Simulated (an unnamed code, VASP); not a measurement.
## YSc2Pt2 in VASP and in the unnamed code

```xyz
5
Lattice="-2.4654 2.4654 4.8368 2.4654 -2.4654 4.8368 2.4654 2.4654 -4.8368" Properties=species:S:1:pos:R:3 pbc="T T T"
Y     0.0000    0.0000    0.0000
Sc    0.0000    0.0000    6.3637
Sc    0.0000    0.0000    3.3099
Pt    2.4654    0.0000    2.4184
Pt    0.0000    2.4654    2.4184
```

Alike in both runs: functional PBE; k mesh 12 × 12 × 12; occupations gaussian, width 0.1 eV; no spin polarisation.

The unnamed code relaxed the structure, and its values are those at the end. VASP's run is a single point on that final structure, the one shown.

```csv
,VASP,unnamed code
version,VASP 6.6.1,unnamed code
potentials or method,"VASP PAW PBE potentials, release 64 (Y_sv, Sc_sv, Pt)","scalar-relativistic, plane waves, PAW"
plane-wave cutoff (eV),520,420
valence electrons in the cell,53,69
```

```tsv
	VASP	unnamed code	unnamed code less VASP
gap on the k mesh at the Fermi level (eV)	none	none	-
pressure (GPa)	0.1	0.0	-0.11
rms of the force components (eV/Å)	0.012	0.002	-0.0096
```

A gap of «none» marks a metal or a gap that the smearing closes. VASP's potentials hold 53 valence electrons a cell and the unnamed code's 69, so a difference there can come from the potentials and not from the codes.

Spin-orbit coupling is off throughout.

Cost of the runs:

|  | VASP | unnamed code |
| --- | --- | --- |
| wall time | not given | 217 s |
| run on | 1 core | 1 thread |
| processor | Intel Xeon Platinum 8488C (Sapphire Rapids) | Arm Neoverse V2 |
| launch command | `mpirun -np 1 vasp_std > vasp.out` | `dft run input.yaml --threads 1 --pin off --max-ram 2560MiB --backend cpu --events-out ev --progress --plain --runs-dir out` |

Each run was timed once on a host shared with other jobs, which can slow it. The unnamed code's time covers its whole relaxation, of 5 steps. The unnamed code was a development build.
